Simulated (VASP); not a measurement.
# AlN in VASP: a series of runs, part 2 of 2

VASP 6.6.1.

## 4. Single point, PBE+D3(BJ)

This run uses another cell than the first one.

INCAR reads:

```
PREC = Accurate
ENCUT = 520
EDIFF = 1E-6
ISMEAR = 0
SIGMA = 0.02
LREAL = False
LASPH = True
NELM = 120
ALGO = Normal
ISIF = 2
LWAVE = False
LCHARG = False
LDIPOL = True
IDIPOL = 3
DIPOL = 0.5 0.5 0.500
GGA = PE
IVDW = 12
NBANDS = 11
GGA_COMPAT = False
NELMDL = -8
```

KPOINTS reads:

```
regular mesh
0
Gamma
  9 9 1
```

POSCAR reads:

```
AlN
1.0
    2.9260000000      0.0000000000      0.0000000000
   -1.4630000000      2.5339903315      0.0000000000
    0.0000000000      0.0000000000     28.0000000000
Al N
1 1
Direct
    0.3333333333      0.6666666667      0.5101964286
    0.6666666667      0.3333333333      0.4898035714
```

Potentials or basis: VASP PAW PBE potentials, release 64 (Al, N).

Started as:

```bash
> cat potpaw_PBE.64/Al/POTCAR potpaw_PBE.64/N/POTCAR > POTCAR
> mpirun -np 1 vasp_std > vasp.out
```

OUTCAR:

```text
PREC = Accurate
   ENCUT = 520
   EDIFF = 1E-6
   ISMEAR = 0
   LREAL = False
   LASPH = True
   NELM = 120
   ISIF = 2
   GGA = PE
   IVDW = 12
   NELMDL = -8
 IVDW          = 12

 ion  position               nearest neighbor table
   1  0.333  0.667  0.510-   2 1.78   2 1.78   2 1.78
   2  0.667  0.333  0.490-   1 1.78   1 1.78   1 1.78

  LATTYP: Found a hexagonal cell.
 ALAT       =     2.9260000000
 C/A-ratio  =     9.5693779904

  Lattice vectors:

 A1 = (   2.9260000000,   0.0000000000,   0.0000000000)
 A2 = (  -1.4630000000,   2.5339903315,   0.0000000000)
 A3 = (   0.0000000000,   0.0000000000,  28.0000000000)

Analysis of symmetry for initial positions (statically):
=====================================================================
 Subroutine PRICEL returns:
 Original cell was already a primitive cell.

 Routine SETGRP: Setting up the symmetry group for a
 hexagonal supercell.

 Subroutine GETGRP returns: Found  6 space group operations
 (whereof  6 operations were pure point group operations)
 out of a pool of 24 trial point group operations.

The static configuration has the point symmetry C_3v.

Analysis of symmetry for dynamics (positions and initial velocities):
=====================================================================
 Subroutine PRICEL returns:
 Original cell was already a primitive cell.

 Routine SETGRP: Setting up the symmetry group for a
 hexagonal supercell.

 Subroutine GETGRP returns: Found  6 space group operations
 (whereof  6 operations were pure point group operations)
 out of a pool of 24 trial point group operations.

The dynamic configuration has the point symmetry C_3v.

 Subroutine INISYM returns: Found  6 space group operations
 (whereof  6 operations are pure point group operations),
 and found     1 'primitive' translations

----------------------------------------------------------------------------------------

                                     Primitive cell

  volume of cell :     207.6048

  direct lattice vectors                    reciprocal lattice vectors
     2.926000000  0.000000000  0.000000000     0.341763500  0.197317249  0.000000000
    -1.463000000  2.533990332  0.000000000     0.000000000  0.394634497  0.000000000
     0.000000000  0.000000000 28.000000000     0.000000000  0.000000000  0.035714286

  length of vectors
     2.926000000  2.926000000 28.000000000     0.394634497  0.394634497  0.035714286

  position of ions in fractional coordinates (direct lattice)
     0.333333333  0.666666667  0.510196429
     0.666666667  0.333333333  0.489803571

  ion indices of the primitive-cell ions
   primitive index   ion index
                 1           1
                 2           2

----------------------------------------------------------------------------------------

 KPOINTS: regular mesh

Automatic generation of k-mesh.
 Grid dimensions read from file:
 generate k-points for:    9    9    1

 Generating k-lattice:

  Cartesian coordinates                     Fractional coordinates (reciprocal lattice)
     0.037973722  0.021924139  0.000000000     0.111111111 -0.000000000  0.000000000
     0.000000000  0.043848277  0.000000000     0.000000000  0.111111111  0.000000000
     0.000000000  0.000000000  0.035714286     0.000000000  0.000000000  1.000000000

  Length of vectors
     0.043848277  0.043848277  0.035714286

[... 27 lines left out ...]
   ions per type =               1   1
   NGX,Y,Z   is equivalent  to a cutoff of  13.64, 13.64, 12.47 a.u.
   NGXF,Y,Z  is equivalent  to a cutoff of  27.27, 27.27, 24.94 a.u.
 SYSTEM =  unknown system
   PREC   = accura    normal or accurate (medium, high low for compatibility)
   ISTART =      0    job   : 0-new  1-cont  2-samecut
   ICHARG =      2    charge: 1-file 2-atom 10-const
   ISPIN  =      1    spin polarized calculation?
   LNONCOLLINEAR =      F non collinear calculations
   LSORBIT =      F    spin-orbit coupling
   LASPH  =      T    aspherical Exc in radial PAW
   ENCUT  =  520.0 eV  38.22 Ry    6.18 a.u.   5.44  5.44 52.06*2*pi/ulx,y,z
   NELM   =    120;   NELMIN=  2; NELMDL= -8     # of ELM steps
   EDIFF  = 0.1E-05   stopping-criterion for ELM
   LREAL  =      F    real-space projection
   EDIFFG = 0.1E-04   stopping-criterion for IOM
   NSW    =      0    number of steps for IOM
   IBRION =     -1    ionic relax: 0-MD 1-quasi-New 2-CG
   NFREE  =      0    steps in history (QN), initial steepest desc. (CG)
   ISIF   =      2    stress and relaxation
   ISYM   =      2    0-nonsym 1-usesym 2-fastsym
   POTIM  = 0.5000    time-step for ionic-motion
   TEBEG  =    0.0;   TEEND  =   0.0 temperature during run
   PSTRESS=    0.0 pullay stress
   NELECT =       8.0000    total number of electrons
   NUPDOWN=      -1.0000    fix difference up-down
   EMIN   =  10.00;   EMAX   =-10.00  energy-range for DOS
   EFERMI =   0.00;   METHOD = LEGACY
   ISMEAR =     0;   SIGMA  =   0.02  broadening in eV -4-tet -1-fermi 0-gaus
   EFERMI_NEDOS =   21; number of points for ismear=-14 and -15
   IALGO  =     38    algorithm
   IMIX   =      4    mixing-type and parameters
     AMIX     =   0.40;   BMIX     =  1.00
     AMIX_MAG =   1.60;   BMIX_MAG =  1.00
  volume/ion in A,a.u.               =     103.80       700.49
  Fermi-wavevector in a.u.,A,eV,Ry     =   0.552958  1.044940  4.160157  0.305763
  Thomas-Fermi vector in A             =   1.585624
   LORBIT       =      0    0 simple, 1 ext, 2 COOP (PROOUT), +10 PAW based schemes
   GGA     = PE    functional components
   LHFCALC =     F    Hartree Fock is set to
   AEXX    =    0.0000 exact exchange contribution
   IVDW    =    12    specifies the selected vdW correction
   LEPSILON=     F    determine dielectric tensor
   LRPA    =     F    only Hartree local field effects (RPA)
 non-spin polarized calculation
 Gauss-broadening in eV      SIGMA  =   0.02
  energy-cutoff  :      520.00
  volume of cell :      207.60
 maximum number of plane-waves:      5721
 NGX is ok and might be reduce to    24
   NGX = 11   NGY = 11   NGZ =105

 number of electron       8.0000001 magnetization

 dipolmoment           0.000000      0.000000     -0.153679 electrons x Angstroem

 Free energy of the ion-electron system (eV)
  ---------------------------------------------------
  ext. energy  EPLUGINS =         0.00000000
  ---------------------------------------------------
  free energy    TOTEN  =       -12.68219867 eV

  energy without entropy =      -12.68219867  energy(sigma->0) =      -12.68219867

 E-fermi :  -4.1384     XC(G=0):  -1.6380

 val. band max:       -4.2353760639   @ k =   0.0000   0.0000   0.0000
 cond. band min:      -3.1315203791   @ k =   0.0000   0.0000   0.0000
 fundamental gap:      1.1038556847
 Fermi energy:        -4.1384352368

 k-point     1 :       0.0000    0.0000    0.0000
  band No.  band energies     occupation
      1     -18.5400      2.00000
      2      -7.8736      2.00000
      3      -4.2354      2.00000
      4      -4.2354      2.00000
      5      -3.1315      0.00000
      6      -0.7129      0.00000
      7      -0.1917      0.00000
      8       0.7924      0.00000
      9       2.0415      0.00000
     10       2.8220      0.00000
     11       3.2012      0.00000
[... 141 lines left out ...]
 k-point    12 :       0.3333    0.3333    0.0000
  band No.  band energies     occupation
      1     -16.4961      2.00000
      2      -7.9488      2.00000
      3      -7.8133      2.00000
      4      -4.6539      2.00000
      5       0.1238      0.00000
      6       1.2213      0.00000
      7       3.8460      0.00000
      8       6.6474      0.00000
      9       6.7139      0.00000
     10       7.0809      0.00000
     11       7.3660      0.00000

------------------------ aborting loop because EDIFF is reached ----------------------------------------

 vacuum level on the upper side and lower side of the slab       (xc-potential included)        -1.850         1.831

 Edisp (eV)   -0.21048

 E8    (eV) :    -0.0866

  FORCE on cell =-STRESS in cart. coord.  units (eV):
  Direction    XX          YY          ZZ          XY          YZ          ZX
  --------------------------------------------------------------------------------------
  -------------------------------------------------------------------------------------
  Total       4.75699     4.75699    -1.50304    -0.00000    -0.00000     0.00000
  in kB      36.71181    36.71181   -11.59964    -0.00000    -0.00000     0.00000
  external pressure =       20.61 kB  Pullay stress =        0.00 kB

 VOLUME and BASIS-vectors are now :
 -----------------------------------------------------------------------------
  energy-cutoff  :      520.00
  volume of cell :      207.60
      direct lattice vectors                 reciprocal lattice vectors
     2.926000000  0.000000000  0.000000000     0.341763500  0.197317249  0.000000000
    -1.463000000  2.533990332  0.000000000     0.000000000  0.394634497  0.000000000
     0.000000000  0.000000000 28.000000000     0.000000000  0.000000000  0.035714286

 POSITION                                       TOTAL-FORCE (eV/Angst)
 -----------------------------------------------------------------------------------
     -0.00000      1.68933     14.28550         0.000000     -0.000000     -2.628671
      1.46300      0.84466     13.71450        -0.000000      0.000000      2.628671
 -----------------------------------------------------------------------------------
    total drift:                               -0.000000      0.000000      0.000030

  FREE ENERGIE OF THE ION-ELECTRON SYSTEM (eV)
  ---------------------------------------------------
  free  energy   TOTEN  =       -12.8926808115 eV

  energy  without entropy=      -12.8926808115  energy(sigma->0) =      -12.89268081

 vacuum level on the upper side and lower side of the slab        -0.768         3.017
```

Run time: 60 s. Hardware: 1 thread of Intel Xeon 8481C, shared host; peak memory 0.34 GiB.

Results:

| Quantity | Value |
| --- | --- |
| Free energy | -12.8927 eV |
| Largest force | 2.629 eV/Å |
| Band gap on the k mesh | 1.10 eV |
| Dispersion energy per atom | -0.105 eV |

Forces on the atoms (eV/Å):
```
Al   0.000  0.000 -2.629
N    0.000  0.000  2.629
```

## 5. The runs side by side

```csv
cell,gap on the mesh (eV),largest force (eV/Å)
"a = 3.227, b = 3.227, c = 28.000 Å, angles 90.0, 90.0, 120.0°, 2 atoms, atomic positions A",2.20,1.77
"a = 3.278, b = 3.278, c = 28.000 Å, angles 90.0, 90.0, 120.0°, 2 atoms, atomic positions B",1.67,3.52
"a = 2.926, b = 2.926, c = 28.000 Å, angles 90.0, 90.0, 120.0°, 2 atoms, atomic positions B",1.10,2.63
```

Alike in all rows: task single point; level PBE+D3(BJ); potentials or basis VASP PAW PBE potentials, release 64 (Al, N); no spin polarisation; k mesh 9 × 9 × 1; cutoff (eV) 520; smearing gaussian 0.02 eV.

Absolute energies hang on the potentials; compare differences alone.
